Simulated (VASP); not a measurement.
# Ti16CuN16 (a cell with a defect) in VASP: single point with LDA

Aim: the single point of Ti16CuN16 (a cell with a defect) with LDA.

Program: VASP 6.6.1. These are calculated values, not measurements. Logs are shortened: lines on timing, memory, paths and dates and some standing lists are left out, and cuts for length are marked.

### 1 The cell of the first run

The cell holds a defect, 33 atoms: a = 7.355 Å, b = 7.355 Å, c = 7.355 Å, α = 109.47°, β = 109.47°, γ = 109.47°.

### 2 Single point, LDA

Input file INCAR:

```
SYSTEM = Ti16CuN16
PREC     = Accurate       ! precision mode
ENCUT    = 520            ! plane-wave cutoff, eV
EDIFF    = 1E-6           ! SCF threshold, eV
ISMEAR   = 1              ! smearing method
SIGMA    = 0.1            ! smearing width, eV
LREAL    = Auto         
LASPH    = .True.         ! aspherical terms in the spheres
NELM     = 120            ! most SCF steps
ALGO     = Normal         ! electronic algorithm
ISIF     = 2              ! what is computed and relaxed
LWAVE    = .False.        ! write WAVECAR
LCHARG   = .False.        ! write CHGCAR
GGA      = CA             ! functional
NBANDS   = 164            ! bands
GGA_COMPAT= .False.
```

Input file KPOINTS:

```
Automatic mesh
0
Gamma
  3 3 3
  0 0 0
```

Input file POSCAR:

```
Ti16CuN16
1.0
   -4.2465873400      4.2465873400      4.2465873400
    4.2465873400     -4.2465873400      4.2465873400
    4.2465873400      4.2465873400     -4.2465873400
Ti N Cu
16 16 1
Direct
    0.0005023700      0.0011168700     -0.0486772000
    0.0004732200      0.2565423100      0.7513885800
    0.0004864800      0.5016387400      0.5063516700
    0.0005258900      0.7015591000      0.2509316400
    0.2559451000      0.0010593800      0.7514218900
    0.2999030000      0.3005360200      0.5503082200
    0.2559202000      0.5016381900      0.2508570000
    0.2456566100      0.7456505900     -0.0045248500
    0.5010686000      0.0010672100      0.5063325500
    0.5010930700      0.2565504900      0.2509017800
    0.4998644400      0.5004380200      0.0056443400
    0.4998765300      0.7558804900      0.7502932100
    0.7010018500      0.0011069200      0.2509302200
    0.7450207500      0.2462101100     -0.0045802000
    0.7552671000      0.5004484600      0.7502670500
    0.7450099100      0.7456165100      0.4959512600
    0.0004554400      0.0010288600      0.5107968800
    0.0004537100      0.2610391500      0.2508556100
    0.0004602200      0.4933399700     -0.0021591000
    0.0004660100      0.7480619300      0.7431553300
    0.2604808600      0.0010757100      0.2508622200
    0.2535122500      0.2540866300     -0.0038498300
    0.2551792200      0.5088046800      0.7585978700
    0.2535296400      0.7463482600      0.5039085100
    0.4927642000      0.0010525300     -0.0021502700
    0.5081836400      0.2557562500      0.7585547800
    0.5081892700      0.5087813100      0.5055611800
    0.4927599700      0.7480473800      0.2508578400
    0.7474675900      0.0010619300      0.7431432500
    0.7457615800      0.2541041400      0.5039090300
    0.7474682900      0.4933398200      0.2508570200
    0.7404611500      0.7410092800     -0.0091602800
    0.0004103000      0.0009588500      0.2507363000
```

Potentials or basis: VASP PAW LDA potentials, release 64 (Ti_sv, N, Cu).

Launch:

```console
> cat potpaw_LDA.64/Ti_sv/POTCAR potpaw_LDA.64/N/POTCAR potpaw_LDA.64/Cu/POTCAR > POTCAR
> mpirun -np 1 vasp_std > vasp.out
```

OUTCAR:

```text
SYSTEM = Ti16CuN16
   PREC = Accurate
   ENCUT = 520
   EDIFF = 1E-6
   ISMEAR = 1
   LREAL = Auto
   LASPH = .True.
   NELM = 120
   ISIF = 2
   GGA = CA

 ion  position               nearest neighbor table
   1  0.001  0.001  0.951-  22 1.98  29 1.98  20 1.98  33 2.20   5 2.74   2 2.74  16 2.74
   2  0.000  0.257  0.751-  19 2.05  17 2.11  30 2.12  23 2.12  29 2.12  22 2.13   1 2.74
   3  0.000  0.502  0.506-  20 2.05  18 2.11  23 2.12  30 2.12  24 2.12  31 2.12   4 2.74
   4  0.001  0.702  0.251-  24 1.98  31 1.98  19 1.98  33 2.20   7 2.74   3 2.74  14 2.74
   5  0.256  0.001  0.751-  25 2.05  17 2.11  26 2.12  24 2.12  22 2.12  20 2.12   1 2.74
   6  0.300  0.301  0.550-  23 1.98  27 1.98  26 1.98  33 2.20  11 2.74  12 2.74  15 2.74
[... 8 lines left out ...]
  15  0.755  0.500  0.750-  30 2.05  32 2.11  19 2.12  20 2.12  26 2.12  27 2.12   6 2.74
  16  0.745  0.746  0.496-  27 2.05  17 2.11  28 2.12  31 2.12  29 2.12  20 2.12   1 2.74
  17  0.000  0.001  0.511-  33 1.91  16 2.11   5 2.11   2 2.11
  18  0.000  0.261  0.251-  33 1.91  14 2.11   7 2.11   3 2.11
  19  0.000  0.493  0.998-   4 1.98   2 2.05   8 2.12  15 2.12  14 2.12   7 2.12
  20  0.000  0.748  0.743-   1 1.98   3 2.05   8 2.12  15 2.12   5 2.12  16 2.12
  21  0.260  0.001  0.251-  33 1.91   8 2.11  10 2.11   9 2.11
  22  0.254  0.254  0.996-   1 1.98  11 2.05   7 2.12  10 2.12   5 2.12   2 2.13
  23  0.255  0.509  0.759-   6 1.98   8 2.05   2 2.12   3 2.12  12 2.12  11 2.12
  24  0.254  0.746  0.504-   4 1.98  12 2.05   5 2.12   9 2.12   7 2.12   3 2.12
  25  0.493  0.001  0.998-  13 1.98   5 2.05  12 2.12  14 2.12   8 2.12  10 2.12
  26  0.508  0.256  0.759-   6 1.98  14 2.05   9 2.12   5 2.12  15 2.12  11 2.12
  27  0.508  0.509  0.506-   6 1.98  16 2.05  10 2.12   7 2.12  15 2.12  12 2.12
  28  0.493  0.748  0.251-  13 1.98   7 2.05  16 2.12  11 2.12   8 2.12   9 2.12
  29  0.747  0.001  0.743-   1 1.98   9 2.05  14 2.12  12 2.12  16 2.12   2 2.12
  30  0.746  0.254  0.504-  13 1.98  15 2.05   2 2.12   3 2.12  10 2.12   9 2.12
  31  0.747  0.493  0.251-   4 1.98  10 2.05  16 2.12  11 2.12  14 2.12   3 2.12
  32  0.740  0.741  0.991-  33 1.91  15 2.11  11 2.11  12 2.11
  33  0.000  0.001  0.251-  32 1.91  21 1.91  17 1.91  18 1.91   1 2.20   4 2.20  13 2.20   6 2.20

  LATTYP: Found a body centered cubic cell.
 ALAT       =     8.4931746800

  Lattice vectors:

 A1 = (  -4.2465873400,   4.2465873400,   4.2465873400)
 A2 = (   4.2465873400,  -4.2465873400,   4.2465873400)
 A3 = (   4.2465873400,   4.2465873400,  -4.2465873400)

Analysis of symmetry for initial positions (statically):
=====================================================================
 Subroutine PRICEL returns:
 Original cell was already a primitive cell.

 Routine SETGRP: Setting up the symmetry group for a
 body centered cubic supercell.

 Subroutine GETGRP returns: Found  1 space group operations
 (whereof  1 operations were pure point group operations)
 out of a pool of 48 trial point group operations.

The static configuration has the point symmetry C_1 .

Analysis of symmetry for dynamics (positions and initial velocities):
=====================================================================
 Subroutine PRICEL returns:
 Original cell was already a primitive cell.

 Routine SETGRP: Setting up the symmetry group for a
 body centered cubic supercell.

 Subroutine GETGRP returns: Found  1 space group operations
 (whereof  1 operations were pure point group operations)
 out of a pool of 48 trial point group operations.

The dynamic configuration has the point symmetry C_1 .

 Subroutine INISYM returns: Found  1 space group operations
 (whereof  1 operations are pure point group operations),
 and found     1 'primitive' translations

----------------------------------------------------------------------------------------

                                     Primitive cell

  volume of cell :     306.3234

  direct lattice vectors                    reciprocal lattice vectors
    -4.246587340  4.246587340  4.246587340     0.000000000  0.117741603  0.117741603
     4.246587340 -4.246587340  4.246587340     0.117741603  0.000000000  0.117741603
     4.246587340  4.246587340 -4.246587340     0.117741603  0.117741603  0.000000000

  length of vectors
     7.355305032  7.355305032  7.355305032     0.166511772  0.166511772  0.166511772

  position of ions in fractional coordinates (direct lattice)
     0.000502370  0.001116870  0.951322800
     0.000473220  0.256542310  0.751388580
     0.000486480  0.501638740  0.506351670
     0.000525890  0.701559100  0.250931640
     0.255945100  0.001059380  0.751421890
     0.299903000  0.300536020  0.550308220
[... 25 lines left out ...]
     0.740461150  0.741009280  0.990839720
     0.000410300  0.000958850  0.250736300

[... 50 lines left out ...]

  Length of vectors
     0.055503924  0.055503924  0.055503924

  Shift w.r.t. Gamma in fractional coordinates (k-lattice)
     0.000000000  0.000000000  0.000000000

 Subroutine IBZKPT returns following result:
 ===========================================

 Found     14 irreducible k-points:

 Following reciprocal coordinates:
            Coordinates               Weight
  0.000000  0.000000  0.000000      1.000000
  0.333333  0.000000  0.000000      2.000000
  0.000000  0.333333  0.000000      2.000000
  0.000000  0.000000  0.333333      2.000000
  0.333333  0.000000 -0.333333      2.000000
  0.333333 -0.333333  0.000000      2.000000
  0.000000  0.333333 -0.333333      2.000000
  0.333333  0.333333  0.000000      2.000000
  0.000000  0.333333  0.333333      2.000000
  0.333333  0.000000  0.333333      2.000000
 -0.333333 -0.333333 -0.333333      2.000000
 -0.333333  0.333333  0.333333      2.000000
  0.333333 -0.333333  0.333333      2.000000
  0.333333  0.333333 -0.333333      2.000000
   k-points           NKPTS =     14   k-points in BZ     NKDIM =     14   number of bands    NBANDS=    164
   number of dos      NEDOS =    301   number of ions     NIONS =     33
   total plane-waves  NPLWV = 175616
   dimension x,y,z NGX =    56 NGY =   56 NGZ =   56
   dimension x,y,z NGXF=   112 NGYF=  112 NGZF=  112
   ions per type =              16  16   1
   NGX,Y,Z   is equivalent  to a cutoff of  12.66, 12.66, 12.66 a.u.
   NGXF,Y,Z  is equivalent  to a cutoff of  25.31, 25.31, 25.31 a.u.
 SYSTEM =  Ti16CuN16
   PREC   = accura    normal or accurate (medium, high low for compatibility)
   ISTART =      0    job   : 0-new  1-cont  2-samecut
   ICHARG =      2    charge: 1-file 2-atom 10-const
   ISPIN  =      1    spin polarized calculation?
   LNONCOLLINEAR =      F non collinear calculations
   LSORBIT =      F    spin-orbit coupling
   LASPH  =      T    aspherical Exc in radial PAW
   ENCUT  =  520.0 eV  38.22 Ry    6.18 a.u.  13.68 13.68 13.68*2*pi/ulx,y,z
   NELM   =    120;   NELMIN=  2; NELMDL= -5     # of ELM steps
   EDIFF  = 0.1E-05   stopping-criterion for ELM
   LREAL  =      T    real-space projection
   EDIFFG = 0.1E-04   stopping-criterion for IOM
   NSW    =      0    number of steps for IOM
   IBRION =     -1    ionic relax: 0-MD 1-quasi-New 2-CG
   NFREE  =      0    steps in history (QN), initial steepest desc. (CG)
   ISIF   =      2    stress and relaxation
   ISYM   =      2    0-nonsym 1-usesym 2-fastsym
   POTIM  = 0.5000    time-step for ionic-motion
   TEBEG  =    0.0;   TEEND  =   0.0 temperature during run
   PSTRESS=    0.0 pullay stress
   NELECT =     283.0000    total number of electrons
   NUPDOWN=      -1.0000    fix difference up-down
   EMIN   =  10.00;   EMAX   =-10.00  energy-range for DOS
   EFERMI =   0.00;   METHOD = LEGACY
   ISMEAR =     1;   SIGMA  =   0.10  broadening in eV -4-tet -1-fermi 0-gaus
   EFERMI_NEDOS =   21; number of points for ismear=-14 and -15
   IALGO  =     38    algorithm
   IMIX   =      4    mixing-type and parameters
     AMIX     =   0.40;   BMIX     =  1.00
     AMIX_MAG =   1.60;   BMIX_MAG =  1.00
  volume/ion in A,a.u.               =       9.28        62.64
  Fermi-wavevector in a.u.,A,eV,Ry     =   1.594448  3.013069 34.589590  2.542263
  Thomas-Fermi vector in A             =   2.692521
   LORBIT       =      0    0 simple, 1 ext, 2 COOP (PROOUT), +10 PAW based schemes
   GGA     = CA    functional components
   LHFCALC =     F    Hartree Fock is set to
   AEXX    =    0.0000 exact exchange contribution
   IVDW    =     0    specifies the selected vdW correction
   LEPSILON=     F    determine dielectric tensor
   LRPA    =     F    only Hartree local field effects (RPA)
 non-spin polarized calculation
 Methfessel and Paxton  Order N= 1 SIGMA  =   0.10
  energy-cutoff  :      520.00
  volume of cell :      306.32
 maximum number of plane-waves:      8250
   NGX = 27   NGY = 27   NGZ = 27

 number of electron     282.9999996 magnetization

 Free energy of the ion-electron system (eV)
  ---------------------------------------------------
  ext. energy  EPLUGINS =         0.00000000
  ---------------------------------------------------
  free energy    TOTEN  =      -344.32988222 eV

  energy without entropy =     -344.32223068  energy(sigma->0) =     -344.32733171

 E-fermi :  11.4998     XC(G=0): -13.5310

 val. band max:       11.4252580537   @ k =   0.0000   0.3333  -0.3333
 cond. band min:      11.5082851669   @ k =   0.3333   0.0000   0.0000
 fundamental gap:      0.0830271132
 Fermi energy:        11.4997869029

 k-point     1 :       0.0000    0.0000    0.0000
  band No.  band energies     occupation
      1     -45.4844      2.00000
      2     -45.3949      2.00000
      3     -45.3949      2.00000
      4     -45.3869      2.00000
      5     -45.3867      2.00000
      6     -45.3865      2.00000
[... 2173 lines left out ...]
    152      12.8435     -0.00000
    153      12.9049     -0.00000
 [bands above 153 left out]

------------------------ aborting loop because EDIFF is reached ----------------------------------------

  FORCE on cell =-STRESS in cart. coord.  units (eV):
  Direction    XX          YY          ZZ          XY          YZ          ZX
  --------------------------------------------------------------------------------------
  -------------------------------------------------------------------------------------
  Total        1.8499850      1.8622908      1.8708235      0.0159896      0.0354799      0.0039122
  in kB        9.6760615      9.7404249      9.7850538      0.0836311      0.1855722      0.0204622
  external PRESSURE =       9.7338467 kB  Pullay stress =       0.0000000 kB

 VOLUME and BASIS-vectors are now :
 -----------------------------------------------------------------------------
  energy-cutoff  :      520.00
  volume of cell :      306.32
      direct lattice vectors                 reciprocal lattice vectors
    -4.246587340  4.246587340  4.246587340     0.000000000  0.117741603  0.117741603
     4.246587340 -4.246587340  4.246587340     0.117741603  0.000000000  0.117741603
     4.246587340  4.246587340 -4.246587340     0.117741603  0.117741603  0.000000000

 POSITION                                       TOTAL-FORCE (eV/Angst)
 -----------------------------------------------------------------------------------
      4.04248      4.03727     -4.03300         0.009744      0.007356     -0.014814
      4.27826      2.10342     -2.09940         0.011419      0.015711     -0.017304
      4.27845      0.02208     -0.01795         0.008496     -0.015346      0.017074
      4.04260     -1.91140      1.91586         0.010438     -0.015516      0.011884
      2.10858      4.27337     -2.09959         0.016174      0.005101     -0.022253
      2.33962      2.33424      0.21288        -0.017427     -0.010140     -0.012499
[... 25 lines left out ...]
      4.21002      4.20536      2.08351         0.078309      0.075158      0.076903
      1.06710      1.06244     -1.05896         0.004859      0.001626      0.002696
 -----------------------------------------------------------------------------------
    total drift:                               -0.021596     -0.024645      0.001438

  FREE ENERGIE OF THE ION-ELECTRON SYSTEM (eV)
  ---------------------------------------------------
  free  energy   TOTEN  =      -344.3298822236 eV

  energy  without entropy=     -344.3222306760  energy(sigma->0) =     -344.32733171
```

Run time: 36 min. Hardware: 1 thread of Intel Xeon Platinum 8488C (Sapphire Rapids), shared host; peak memory 0.63 GiB.

What came out:

```yaml
Free_energy: -344.3299 eV
Pressure: 1.0 GPa
Largest_force: 0.136 eV/Å
Band_gap_on_the_k_mesh: zero (an odd number of electrons rules out a gap without spin polarisation)
```

Forces in eV/Å, atoms in the order of the input:
```
Ti   0.010  0.007 -0.015
Ti   0.011  0.016 -0.017
Ti   0.008 -0.015  0.017
Ti   0.010 -0.016  0.012
Ti   0.016  0.005 -0.022
Ti  -0.017 -0.010 -0.012
Ti   0.015 -0.017  0.006
Ti  -0.008  0.018  0.022
Ti  -0.016  0.008  0.012
Ti  -0.017  0.013  0.010
Ti  -0.017 -0.017 -0.011
Ti  -0.019 -0.013 -0.014
Ti  -0.018  0.010  0.013
Ti   0.020 -0.006  0.023
Ti  -0.010 -0.015 -0.016
Ti   0.018  0.022 -0.009
N   -0.076 -0.076  0.078
N   -0.078  0.080 -0.077
N    0.040  0.017 -0.014
N    0.038 -0.014  0.016
N    0.078 -0.076 -0.078
N   -0.014 -0.016 -0.038
N   -0.040  0.016  0.015
N   -0.014 -0.039 -0.016
N    0.017  0.040 -0.015
N    0.015 -0.039  0.014
N    0.015  0.015 -0.039
N    0.015 -0.014  0.038
N   -0.014  0.039  0.015
N   -0.040 -0.015 -0.015
N   -0.014  0.016  0.038
N    0.078  0.075  0.077
Cu   0.005  0.002  0.003
```

Levels at points of the mesh, in eV from the Fermi level:
```tsv
k point	band 138	band 139	band 140	band 141	band 142	band 143	band 144	band 145
(0.00, 0.00, 0.00)	-0.60	-0.60	0.54	0.54	0.54	0.62	0.62	0.85
```

Caveat: an odd number of electrons without spin polarisation forces a metal; a magnetic or distorted state may lie lower.

The gap in the log of VASP goes by the Fermi energy; the results here count the filled bands.